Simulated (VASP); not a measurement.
# Ca (Fm-3m) in VASP: elastic constants with PBEsol

Aim: the elastic constants of Ca with PBEsol.

Program: VASP 6.6.1. These are calculated values, not measurements. Logs are shortened: lines on timing, memory, paths and dates and some standing lists are left out, and cuts for length are marked.

## (1) The cell of the first run

The structure is cubic, space group Fm-3m (No. 225). The conventional cell has a = 5.456 Å, b = 5.456 Å, c = 5.456 Å, α = 90.00°, β = 90.00°, γ = 90.00°. Ca (site symmetry m-3m) has 12 Ca at 3.86 Å within 5.1 Å.

## (2) Elastic constants, PBEsol

INCAR

```
PREC     = Accurate       # precision mode
ENCUT    = 600            # plane-wave cutoff, eV
EDIFF    = 1E-8           # SCF threshold, eV
ISMEAR   = -1             # smearing method
SIGMA    = 0.08           # smearing width, eV
LREAL    = F              # projectors in reciprocal space
LASPH    = T              # aspherical terms in the spheres
NELM     = 100            # most SCF steps
ALGO     = Normal         # electronic algorithm
ISIF     = 3              # what is computed and relaxed
LWAVE    = F              # write WAVECAR
LCHARG   = F              # write CHGCAR
GGA      = PS             # functional
NBANDS   = 11             # bands
IBRION   = 6              # ionic algorithm
NFREE    = 2            
POTIM    = 0.015          # step
NSW      = 1              # ionic steps
```

KPOINTS

```
regular mesh
0
Gamma
  18 18 18
```

POSCAR

```
Ca
1.0
    0.0000000000      2.7277947340      2.7277947340
    2.7277947340      0.0000000000      2.7277947340
    2.7277947340      2.7277947340      0.0000000000
Ca
1
Direct
    0.0000000000      0.0000000000      0.0000000000
```

Potentials or basis: VASP PAW PBE potentials, release 64 (Ca_sv).

Started as:

```bash
> cat potpaw_PBE.64/Ca_sv/POTCAR > POTCAR
> mpirun -np 1 vasp_std > vasp.out
```

OUTCAR:

```text
PREC = Accurate
   ENCUT = 600
   EDIFF = 1E-8
   ISMEAR = -1
   LREAL = F
   LASPH = T
   NELM = 100
   ISIF = 3
   GGA = PS
   IBRION = 6
   NFREE = 2
   POTIM = 0.015
   NSW = 1

 ion  position               nearest neighbor table
   1  0.000  0.000  0.000-

  LATTYP: Found a face centered cubic cell.
 ALAT       =     5.4555894680

  Lattice vectors:

 A1 = (   0.0000000000,   2.7277947340,   2.7277947340)
 A2 = (   2.7277947340,   0.0000000000,   2.7277947340)
 A3 = (   2.7277947340,   2.7277947340,   0.0000000000)

Analysis of symmetry for initial positions (statically):
=====================================================================
 Subroutine PRICEL returns:
 Original cell was already a primitive cell.

 Routine SETGRP: Setting up the symmetry group for a
 face centered cubic supercell.

 Subroutine GETGRP returns: Found 48 space group operations
 (whereof 48 operations were pure point group operations)
 out of a pool of 48 trial point group operations.

The static configuration has the point symmetry O_h .

Analysis of symmetry for dynamics (positions and initial velocities):
=====================================================================
 Subroutine PRICEL returns:
 Original cell was already a primitive cell.

 Routine SETGRP: Setting up the symmetry group for a
 face centered cubic supercell.

 Subroutine GETGRP returns: Found 48 space group operations
 (whereof 48 operations were pure point group operations)
 out of a pool of 48 trial point group operations.

The dynamic configuration has the point symmetry O_h .

 Subroutine INISYM returns: Found 48 space group operations
 (whereof 48 operations are pure point group operations),
 and found     1 'primitive' translations

----------------------------------------------------------------------------------------

                                     Primitive cell

  volume of cell :      40.5943

  direct lattice vectors                    reciprocal lattice vectors
     0.000000000  2.727794734  2.727794734    -0.183298250  0.183298250  0.183298250
     2.727794734  0.000000000  2.727794734     0.183298250 -0.183298250  0.183298250
     2.727794734  2.727794734  0.000000000     0.183298250  0.183298250 -0.183298250

  length of vectors
     3.857684308  3.857684308  3.857684308     0.317481881  0.317481881  0.317481881

  position of ions in fractional coordinates (direct lattice)
     0.000000000  0.000000000  0.000000000

  ion indices of the primitive-cell ions
   primitive index   ion index
                 1           1

----------------------------------------------------------------------------------------

 KPOINTS: regular mesh

Automatic generation of k-mesh.
 Grid dimensions read from file:
 generate k-points for:   18   18   18

 Generating k-lattice:

  Cartesian coordinates                     Fractional coordinates (reciprocal lattice)
    -0.010183236  0.010183236  0.010183236     0.055555556  0.000000000  0.000000000
     0.010183236 -0.010183236  0.010183236     0.000000000  0.055555556  0.000000000
     0.010183236  0.010183236 -0.010183236     0.000000000  0.000000000  0.055555556

  Length of vectors
     0.017637882  0.017637882  0.017637882

  Shift w.r.t. Gamma in fractional coordinates (k-lattice)
     0.000000000  0.000000000  0.000000000
[... 90 lines left out ...]

 number of electron      10.0000000 magnetization

 Free energy of the ion-electron system (eV)
  ---------------------------------------------------
  ext. energy  EPLUGINS =         0.00000000
  ---------------------------------------------------
  free energy    TOTEN  =        -2.14765883 eV

  energy without entropy =       -2.12111358  energy(sigma->0) =       -2.13438621

------------------------ aborting loop because EDIFF is reached ----------------------------------------

  FORCE on cell =-STRESS in cart. coord.  units (eV):
  Direction    XX          YY          ZZ          XY          YZ          ZX
  --------------------------------------------------------------------------------------
  -------------------------------------------------------------------------------------
  Total        0.0080815      0.0080815      0.0080815      0.0000000      0.0000000      0.0000000
  in kB        0.3189616      0.3189616      0.3189616      0.0000000      0.0000000      0.0000000
  external PRESSURE =       0.3189616 kB  Pullay stress =       0.0000000 kB
[... 86 lines left out ...]
  FREE ENERGIE OF THE ION-ELECTRON SYSTEM (eV)
  ---------------------------------------------------
  free  energy   TOTEN  =        -2.1468733008 eV

  energy  without entropy=       -2.1204445244  energy(sigma->0) =       -2.13365891

[... ionic steps 4 to 12 ...]

--------------------------------------- Ionic step       13  -------------------------------------------

 number of electron      10.0000000 magnetization

------------------------ aborting loop because EDIFF is reached ----------------------------------------
[... 65 lines left out ...]
--------------------------------------- Ionic step       15  -------------------------------------------

 number of electron      10.0000000 magnetization

 Free energy of the ion-electron system (eV)
  ---------------------------------------------------
  ext. energy  EPLUGINS =         0.00000000
  ---------------------------------------------------
  free energy    TOTEN  =        -2.14765905 eV

  energy without entropy =       -2.12111376  energy(sigma->0) =       -2.13438640

 E-fermi :   2.0434     XC(G=0):  -7.9341

 val. band max:        2.0427651518   @ k =  -0.3333   0.4444   0.2222
 cond. band min:       2.0440474199   @ k =  -0.4444   0.0556   0.0000
 fundamental gap:      0.0012822681
 Fermi energy:         2.0433686049

 k-point     1 :       0.0000    0.0000    0.0000
  band No.  band energies     occupation
      1     -39.7035      2.00000
      2     -20.6907      2.00000
      3     -20.6907      2.00000
      4     -20.6907      2.00000
      5      -2.0589      2.00000
      6       4.4232      0.00000
      7       4.4232      0.00000
      8       4.4232      0.00000
      9       5.5535      0.00000
     10       5.5535      0.00000
     11      11.3407      0.00000
[... 309 lines left out ...]
 k-point    24 :      -0.2222    0.0556    0.0000
  band No.  band energies     occupation
      1     -39.6953      2.00000
      2     -20.7686      2.00000
      3     -20.7065      2.00000
      4     -20.6996      2.00000
      5      -1.0341      2.00000
      6       3.5186      0.00000
      7       4.5115      0.00000
      8       4.6276      0.00000
      9       5.3723      0.00000
     10       5.6999      0.00000
     11       9.8664      0.00000

 [... further k-points ...]
[... 5 lines left out ...]
  --------------------------------------------------------------------------------------
  -------------------------------------------------------------------------------------
  Total        0.0080603      0.0080603      0.0080603      0.0000000     -0.0000000     -0.0000000
  in kB        0.3181254      0.3181254      0.3181254      0.0000000     -0.0000000     -0.0000000
  external PRESSURE =       0.3181254 kB  Pullay stress =       0.0000000 kB
[... 16 lines left out ...]
  FREE ENERGIE OF THE ION-ELECTRON SYSTEM (eV)
  ---------------------------------------------------
  free  energy   TOTEN  =        -2.1476590461 eV

  energy  without entropy=       -2.1211137565  energy(sigma->0) =       -2.13438640

 INTERNAL STRAIN TENSORS FROM STRAINED CELLS
 ============================================

 INTERNAL STRAIN TENSOR FOR ION    1 for displacements in x,y,z  (eV/Angst):
          X           Y           Z          XY          YZ          ZX
  --------------------------------------------------------------------------------
  x     0.00000     0.00000     0.00000     0.00000    -0.00000     0.00000
  y     0.00000    -0.00000    -0.00000    -0.00000    -0.00000     0.00000
  z     0.00000    -0.00000    -0.00000     0.00000     0.00000     0.00000

 INTERNAL STRAIN TENSORS FROM DISPLACED ATOMS
 ============================================

 INTERNAL STRAIN TENSOR FOR ION    1 for displacements in x,y,z  (eV/Angst):
          X           Y           Z          XY          YZ          ZX
  --------------------------------------------------------------------------------
  x     0.00000     0.00000     0.00000     0.00000     0.00000     0.00000
  y     0.00000     0.00000     0.00000     0.00000     0.00000     0.00000
  z     0.00000     0.00000     0.00000     0.00000     0.00000     0.00000

 Eigenvectors and eigenvalues of the dynamical matrix
 ----------------------------------------------------

   1 f/i=    0.000000 THz     0.000000 2PiTHz    0.000000 cm-1     0.000000 meV
             X         Y         Z           dx          dy          dz
      0.000000  0.000000  0.000000    -0.822339    0.568998    0.000000

   2 f/i=    0.000000 THz     0.000000 2PiTHz    0.000000 cm-1     0.000000 meV
             X         Y         Z           dx          dy          dz
      0.000000  0.000000  0.000000     0.000000    0.000000    1.000000

   3 f/i=    0.000000 THz     0.000000 2PiTHz    0.000000 cm-1     0.000000 meV
             X         Y         Z           dx          dy          dz
      0.000000  0.000000  0.000000    -0.568998   -0.822339    0.000000

--------------------------------------------------------------------------------------------------------

 ELASTIC MODULI CONTR FROM IONIC RELAXATION (kBar)
 Direction    XX          YY          ZZ          XY          YZ          ZX
 --------------------------------------------------------------------------------
 XX           0.0000      0.0000      0.0000      0.0000      0.0000      0.0000
 YY           0.0000      0.0000      0.0000      0.0000      0.0000      0.0000
 ZZ           0.0000      0.0000      0.0000      0.0000      0.0000      0.0000
 XY           0.0000      0.0000      0.0000      0.0000      0.0000      0.0000
 YZ           0.0000      0.0000      0.0000      0.0000      0.0000      0.0000
 ZX           0.0000      0.0000      0.0000      0.0000      0.0000      0.0000
 --------------------------------------------------------------------------------

 TOTAL ELASTIC MODULI (kBar)
 Direction    XX          YY          ZZ          XY          YZ          ZX
 --------------------------------------------------------------------------------
 XX         231.8882    156.5513    156.5513      0.0000      0.0000      0.0000
 YY         156.5513    231.8882    156.5513      0.0000     -0.0000     -0.0000
 ZZ         156.5513    156.5513    231.8882      0.0000     -0.0000      0.0000
 XY           0.0000      0.0000      0.0000    156.5758      0.0000      0.0000
 YZ           0.0000     -0.0000     -0.0000      0.0000    156.5758      0.0000
 ZX           0.0000     -0.0000      0.0000      0.0000      0.0000    156.5758
 --------------------------------------------------------------------------------
```

Wall time 43 min (1 thread of Intel Xeon 8259CL, shared host); peak memory 1.3 GiB.

What came out:

```yaml
Elastic_constants_C11_C12_C44: 23, 16, 16 GPa
Voigt_bulk_modulus: 18 GPa
```

Elastic tensor in Voigt notation (GPa, in the Cartesian axes of the cell as first typed):
```
23 16 16  0  0  0
16 23 16  0  0  0
16 16 23  0  0  0
 0  0  0 16  0  0
 0  0  0  0 16  0
 0  0  0  0  0 16
```

Clamped-ion elastic tensor (GPa):
```
23 16 16  0  0  0
16 23 16  0  0  0
16 16 23  0  0  0
 0  0  0 16  0  0
 0  0  0  0 16  0
 0  0  0  0  0 16
```

Caveat: the PAW data sets were made with another functional, which shifts forces and pressure a little.
